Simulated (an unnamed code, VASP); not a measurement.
WC in VASP and in the unnamed code

```xyz
2
Lattice="3.0763 0.0000 0.0000 0.0000 3.0763 0.0000 0.0000 0.0000 3.0763" Properties=species:S:1:pos:R:3 pbc="T T T"
W     1.5381    1.5381    1.5381
C     0.0000    0.0000    0.0000
```

Change from the starting cell: species swapped into the CuPd type (Pm-3m, No. 221).

Alike in both runs: task relaxation of cell and atoms; functional PBE; k mesh 6 × 6 × 6; occupations gaussian, width 0.1 eV; no spin polarisation.

|  | VASP | unnamed code |
| --- | --- | --- |
| version | VASP 6.6.1 | unnamed code |
| potentials or method | VASP PAW PBE potentials, release 64 (W_sv, C), cutoff 600 eV | scalar-relativistic, plane waves, PAW |
| valence electrons in the cell | 18 | 18 |

|  | VASP | unnamed code | unnamed code less VASP |
| --- | --- | --- | --- |
| gap on the k mesh at the Fermi level, each at its own relaxed structure (eV) | none | none | - |
| relaxed volume (Å³/atom) | 10.12 | 10.11 | -0.014 |
| relaxed cell length with the largest relative difference (Å) | 2.725 | 2.724 | -0.0013 |

A gap of «none» marks a metal or a gap that the smearing closes.

Neither program's run includes spin-orbit coupling. Noted on VASP's run: the volume moved by over 15 %.

Cost of the runs:

- unnamed code: 3.1 s of wall time on 1 thread of an Intel Xeon Platinum 8488C (Sapphire Rapids), started by `dft run input.yaml --threads 1 --pin off --max-ram 2560MiB --backend cpu --events-out ev --progress --plain --runs-dir out`.

Each time is that of a single run on a shared host, so it is rough. The unnamed code's time covers its whole relaxation, of 6 steps. The unnamed code was a development build. These times show the scale of the cost.
